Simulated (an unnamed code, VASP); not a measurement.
YbAs2: VASP beside the unnamed code

File INCAR:

```
SYSTEM = YbAs2
PREC = Accurate
ENCUT = 520
EDIFF = 1E-6
ISMEAR = -1
SIGMA = 0.1
LREAL = .FALSE.
LASPH = .TRUE.
NELM = 100
ALGO = Normal
ISIF = 2
LWAVE = .FALSE.
LCHARG = .FALSE.
GGA = PE
NBANDS = 43
```

File KPOINTS:

```
Automatic mesh
0
G
  6 6 6
  0 0 0
```

Contents of POSCAR:

```
YbAs2
1.0
    0.0000000000      4.1686250000      0.0000000000
    4.1686250000      0.0000000000      0.0000000000
    2.0843130000      2.0843130000     -6.8773570000
As Yb
4 2
Direct
    0.4167000000      0.4167000000      0.1666000000
    0.1667000000      0.6667000000      0.6666000000
    0.3333000000      0.8333000000      0.3334000000
    0.5833000000      0.5833000000      0.8334000000
    0.0000000000      0.0000000000      0.0000000000
    0.7500000000      0.2500000000      0.5000000000
```

Input for the unnamed code:

```yaml
crystal:
  lattice:
    - [0.0, 4.168625, 0.0]
    - [4.168625, 0.0, 0.0]
    - [2.084313, 2.084313, -6.877357]
  atoms:
    - { symbol: As, position: [0.4167, 0.4167, 0.1666] }
    - { symbol: As, position: [0.1667, 0.6667, 0.6666] }
    - { symbol: As, position: [0.3333, 0.8333, 0.3334] }
    - { symbol: As, position: [0.5833, 0.5833, 0.8334] }
    - { symbol: Yb, position: [0.0, 0.0, 0.0] }
    - { symbol: Yb, position: [0.75, 0.25, 0.5] }
kpoints:
  mp_grid: { grid: [6, 6, 6], shift: [0, 0, 0] }
  band_path:
    path:
      - [0.0, 0.0, 0.0]
      - [0.5, 0.5, 0.5]
      - [0.5, 0.5, 0.25]
      - [0.0, 0.5, 0.0]
      - [0.0, 0.0, 0.0]
      - [0.0, 0.0, -0.5]
      - [0.0, 0.45407464, -0.27296268]
      - [0.0, 0.54592536, 0.27296268]
      - [0.0, 0.0, 0.0]
      - [0.5, 0.5, 0.5]
      - [0.45407464, 0.54592536, 0.5]
    npoints: 6
magnetization:
  spin_polarized: false
scf:
  occupations: { method: fermi_dirac }
  lower_state_search: "off"
  max_iter: 200
hamiltonian:
  pseudopotentials: { kind: paw }
  xc: pbe
basis:
  ecutwfc: 420
  fft_grid_basis: typed
output:
  forces: true
  stress: true
  eigenvalues: true
  bader: true
  populations: true
  elf: true
  write_potential: true
  volumetric_format: npy
  dos:
    e_range: [-12, 8]
    de: 0.05
    projected: { site_lists: { As: [As], Yb: [Yb] } }
checkpoint:
  read: saved_state
```

Alike in both runs: task single point; functional PBE; k mesh 6 × 6 × 6; no spin polarisation.

```csv
,VASP,unnamed code
version,VASP 6.6.1,unnamed code
potentials or method,"VASP PAW PBE potentials, release 64 (As, Yb)",PAW plane waves
plane-wave cutoff (eV),520,420
occupations,"fermi-dirac, width 0.1 eV",fermi-dirac
valence electrons in the cell,68,108
```

|  | VASP | unnamed code | unnamed code less VASP |
| --- | --- | --- | --- |
| pressure (GPa) | 17.5 | 17.6 | +0.10 |
| traceless stress, the component that is largest in VASP (GPa) | 13.24 | 12.91 | -0.330 |
| rms of the force components (eV/Å) | 0.625 | 0.607 | -0.0180 |

Atom by atom the forces differ by 0.018 eV/Å (rms over components). VASP's potentials hold 68 valence electrons a cell and the unnamed code's 108, so a difference there can come from the potentials and not from the codes.

Spin-orbit coupling is off throughout.
